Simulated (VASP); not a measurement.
# Sc4SiN (Cmmm) in VASP: single point with PBE

Aim: the single point of Sc4SiN with PBE.

Everything below comes from runs of VASP 6.6.1. Logs are shortened: lines on timing, memory, paths and dates and some standing lists are left out, and cuts for length are marked.

### 1 The cell of the first run

It takes space group Cmmm (No. 65, orthorhombic). Conventional cell: a = 7.106 Å, b = 8.107 Å, c = 4.787 Å, α = 90.00°, β = 90.00°, γ = 90.00°. Within 2.6 Å of Sc (site symmetry 2mm) lie 1 N at 1.93 Å. Within 3.7 Å of Sc (site symmetry 2/m) lie 2 Si at 2.70 Å and 6 Sc at 3.14 to 3.55 Å and 4 N at 3.60 Å. Within 3.6 Å of Si (site symmetry mmm) lie 8 Sc at 2.70 to 2.89 Å. Within 2.6 Å of N (site symmetry mmm) lie 2 Sc at 1.93 Å.

The cell was generated, and may not be a known phase.

### 2 Single point, PBE, collinear spin, ferromagnetic start

Contents of INCAR:

```
SYSTEM = Sc4SiN
PREC = Accurate ; ENCUT = 520
EDIFF = 1E-6 ; ISMEAR = 0
SIGMA = 0.1 ; LREAL = .False.
LASPH = .True. ; NELM = 150
ALGO = Normal ; ISIF = 2
LWAVE = .False. ; LCHARG = .True.
ISPIN = 2 ; MAGMOM = 0 0 0 0 0 1
LORBIT = 11 ; LMAXMIX = 4
GGA = PE ; LELF = .True.
LVHAR = .True. ; NBANDS = 40
```

Contents of KPOINTS:

```
regular mesh
0
Gamma
  4 4 4
  0 0 0
```

Contents of POSCAR:

```
Sc4SiN
1.0
    3.5528086908     -4.0537209537      0.0000000000
    3.5528086908      4.0537209537      0.0000000000
    0.0000000000      0.0000000000      4.7867462390
Sc Si N
4 1 1
Direct
    0.7284385940      0.7284385940      0.0000000000
    0.2715614060      0.2715614060      0.0000000000
    0.0000000000      0.5000000000      0.5000000000
    0.5000000000      0.0000000000      0.5000000000
    0.5000000000      0.5000000000      0.5000000000
    0.0000000000      0.0000000000      0.0000000000
```

Potentials or basis: VASP PAW PBE potentials, release 64 (Sc_sv, Si, N).

Command:

```console
$ cat potpaw_PBE.64/Sc_sv/POTCAR potpaw_PBE.64/Si/POTCAR potpaw_PBE.64/N/POTCAR > POTCAR
$ mpirun -np 1 vasp_std > vasp.out
```

OUTCAR:

```text
SYSTEM = Sc4SiN
   PREC = Accurate
   ENCUT = 520
   EDIFF = 1E-6
   ISMEAR = 0
   LREAL = .False.
   LASPH = .True.
   NELM = 150
   ISIF = 2
   ISPIN = 2
   LORBIT = 11
   GGA = PE

 ion  position               nearest neighbor table
   1  0.728  0.728  0.000-   6 1.93   5 2.89   5 2.89   4 3.14   3 3.14   4 3.14   3 3.14   2 3.25

   2  0.272  0.272  0.000-   6 1.93   5 2.89   5 2.89   4 3.14   3 3.14   4 3.14   3 3.14   1 3.25

   3  0.000  0.500  0.500-   5 2.70   5 2.70   1 3.14   1 3.14   2 3.14   2 3.14
   4  0.500  0.000  0.500-   5 2.70   5 2.70   1 3.14   1 3.14   2 3.14   2 3.14
   5  0.500  0.500  0.500-   3 2.70   4 2.70   4 2.70   3 2.70   1 2.89   2 2.89   1 2.89   2 2.89

   6  0.000  0.000  0.000-   1 1.93   2 1.93

  LATTYP: Found a base centered orthorhombic cell.
 ALAT       =     7.1056173816
 B/A-ratio  =     1.1409904970
 C/A-ratio  =     0.6736566271

  Lattice vectors:

 A1 = (   3.5528086908,  -4.0537209537,   0.0000000000)
 A2 = (   3.5528086908,   4.0537209537,   0.0000000000)
 A3 = (   0.0000000000,   0.0000000000,   4.7867462390)

Analysis of symmetry for initial positions (statically):
=====================================================================
 Subroutine PRICEL returns:
 Original cell was already a primitive cell.

 Routine SETGRP: Setting up the symmetry group for a
 base centered orthorhombic supercell.

 Subroutine GETGRP returns: Found  8 space group operations
 (whereof  8 operations were pure point group operations)
 out of a pool of  8 trial point group operations.

The static configuration has the point symmetry D_2h.

Analysis of symmetry for dynamics (positions and initial velocities):
=====================================================================
 Subroutine PRICEL returns:
 Original cell was already a primitive cell.

 Routine SETGRP: Setting up the symmetry group for a
 base centered orthorhombic supercell.

 Subroutine GETGRP returns: Found  8 space group operations
 (whereof  8 operations were pure point group operations)
 out of a pool of  8 trial point group operations.

The dynamic configuration has the point symmetry D_2h.

Analysis of structural, dynamic, and magnetic symmetry:
=====================================================================
 Subroutine PRICEL returns:
 Original cell was already a primitive cell.

 Routine SETGRP: Setting up the symmetry group for a
[... 141 lines left out ...]
 spin polarized calculation
 Gauss-broadening in eV      SIGMA  =   0.10
  energy-cutoff  :      520.00
  volume of cell :      137.88
 maximum number of plane-waves:      3742
   NGX = 21   NGY = 21   NGZ = 17

 number of electron      53.0000016 magnetization       0.0002426

 Free energy of the ion-electron system (eV)
  ---------------------------------------------------
  ext. energy  EPLUGINS =         0.00000000
  ---------------------------------------------------
  free energy    TOTEN  =       -38.70624399 eV

  energy without entropy =      -38.65917876  energy(sigma->0) =      -38.68271137

 E-fermi :   3.5566     XC(G=0):  -9.3776

 val. band max:        3.5442749037   @ k =   0.2500   0.2500   0.0000
 cond. band min:       3.5593148227   @ k =   0.5000  -0.0000   0.0000
 fundamental gap:      0.0150399190
 Fermi energy:         3.5565802270

 spin component 1

 k-point     1 :       0.0000    0.0000    0.0000
  band No.  band energies     occupation
      1     -46.4801      1.00000
      2     -46.4710      1.00000
      3     -45.5816      1.00000
      4     -45.5689      1.00000
      5     -25.3103      1.00000
      6     -25.2625      1.00000
[... 850 lines left out ...]
     37       5.5012      0.00000
     38       5.8843      0.00000
 Fermi energy:         3.5565802270

 spin component 2

 k-point     1 :       0.0000    0.0000    0.0000
  band No.  band energies     occupation
      1     -46.4800      1.00000
      2     -46.4710      1.00000
      3     -45.5816      1.00000
      4     -45.5689      1.00000
      5     -25.3102      1.00000
      6     -25.2624      1.00000
[... 850 lines left out ...]
     37       5.5012      0.00000
     38       5.8847      0.00000
 [bands above 38 left out]

------------------------ aborting loop because EDIFF is reached ----------------------------------------

  FORCE on cell =-STRESS in cart. coord.  units (eV):
  Direction    XX          YY          ZZ          XY          YZ          ZX
  --------------------------------------------------------------------------------------
  -------------------------------------------------------------------------------------
  Total        0.4244781     -0.0092281     -0.0333497      0.0000000      0.0000000      0.0000000
  in kB        4.9325313     -0.1072329     -0.3875315      0.0000000      0.0000000      0.0000000
  external PRESSURE =       1.4792556 kB  Pullay stress =       0.0000000 kB

 VOLUME and BASIS-vectors are now :
 -----------------------------------------------------------------------------
  energy-cutoff  :      520.00
  volume of cell :      137.88
      direct lattice vectors                 reciprocal lattice vectors
     3.552808691 -4.053720954  0.000000000     0.140733725 -0.123343468  0.000000000
     3.552808691  4.053720954  0.000000000     0.140733725  0.123343468  0.000000000
     0.000000000  0.000000000  4.786746239     0.000000000  0.000000000  0.208910176

 POSITION                                       TOTAL-FORCE (eV/Angst)
 -----------------------------------------------------------------------------------
      5.17601      0.00000      0.00000        -0.106566      0.000000      0.000000
      1.92961      0.00000      0.00000         0.106566      0.000000     -0.000000
      1.77640      2.02686      2.39337        -0.000000      0.000000      0.000000
      1.77640     -2.02686      2.39337        -0.000000      0.000000      0.000000
      3.55281      0.00000      2.39337        -0.000000      0.000000      0.000000
      0.00000      0.00000      0.00000        -0.000000      0.000000      0.000000
 -----------------------------------------------------------------------------------
    total drift:                                0.000000      0.000000      0.000000

  FREE ENERGIE OF THE ION-ELECTRON SYSTEM (eV)
  ---------------------------------------------------
  free  energy   TOTEN  =       -38.7062439865 eV

  energy  without entropy=      -38.6591787605  energy(sigma->0) =      -38.68271137

 total charge

# of ion       s       p       d       tot
------------------------------------------
    1        2.271   6.150   1.196   9.618
    2        2.271   6.150   1.196   9.618
    3        2.221   6.087   1.058   9.366
    4        2.221   6.087   1.058   9.366
    5        0.769   0.958   0.000   1.727
    6        1.310   2.306   0.000   3.616
--------------------------------------------------
tot         11.062  27.740   4.509  43.311

 magnetization (x)

# of ion       s       p       d       tot
------------------------------------------
    1       -0.000  -0.000  -0.000  -0.000
    2       -0.000  -0.000  -0.000  -0.000
    3       -0.000   0.000   0.000   0.000
    4       -0.000   0.000   0.000   0.000
    5        0.000  -0.000   0.000   0.000
    6        0.000   0.000   0.000   0.000
--------------------------------------------------
tot         -0.000   0.000   0.000   0.000
```

Wall time 2.6 min (1 thread of Intel Xeon 6975P-C (Granite Rapids), shared host); peak memory 0.37 GiB.

Results:

```
Free energy                                           : -38.7062 eV
Pressure                                              : 0.1 GPa
Largest force                                         : 0.107 eV/Å
Net moment                                            : 0.00 μB per cell
Valence electrons inside the program's atomic spheres : Sc 9.62, 9.37 (each value once); Si 1.73; N 3.62
```

Forces on the atoms (eV/Å):
```
Sc  -0.107  0.000  0.000
Sc   0.107  0.000  0.000
Sc   0.000  0.000  0.000
Sc   0.000  0.000  0.000
Si   0.000  0.000  0.000
N    0.000  0.000  0.000
```
